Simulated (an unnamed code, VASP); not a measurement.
## Two plane-wave programs on Ta

```
CELL_PARAMETERS angstrom
2.93823 0.00000 0.00000
-1.46911 2.54458 0.00000
0.00000 0.00000 10.05680
ATOMIC_POSITIONS crystal
Ta 0.00000 0.00000 0.00000
Ta 0.00000 0.00000 0.50000
Ta 0.33333 0.66667 0.25000
Ta 0.66667 0.33333 0.75000
```

Alike in both runs: task single point; functional PBE; k mesh 14 × 14 × 4; occupations fermi-dirac, width 0.1 eV; no spin polarisation.

```csv
,VASP,unnamed code
version,VASP 6.6.1,unnamed code
potentials or method,"VASP PAW PBE potentials, release 64 (Ta_pv)","plane waves (420 eV) with PAW, scalar-relativistic"
plane-wave cutoff (eV),520,420
valence electrons in the cell,44,52
```

The unnamed code gave:

| Quantity | Value |
| --- | --- |
| pressure (GPa) | 0.0 |
| traceless stress, the component that is largest in VASP (GPa) | -0.11 |

Q: What did VASP give for the same quantities?

A: Pressure (GPa): 0.1; traceless stress, the component that is largest in VASP (GPa): -0.10.

VASP's potentials hold 44 valence electrons a cell and the unnamed code's 52, so a difference there can come from the potentials and not from the codes.

Spin-orbit coupling is off throughout.

Run times:

|  | VASP | unnamed code |
| --- | --- | --- |
| wall time | not given | 11 s |
| run on | 1 core | 1 thread |
| processor | AMD EPYC 9R45 (Zen 5) | Intel Xeon Platinum 8259CL (Skylake/Cascade Lake) |
| launch command | `mpirun -np 1 vasp_std > vasp.out` | `dft run input.yaml --threads 1 --pin off --max-ram 3584MiB --backend cpu --events-out ev --progress --plain --runs-dir out` |

Each time is that of a single run on a host shared with other jobs, which can slow it. A time includes anything else that the run computed. The unnamed code was a development build.
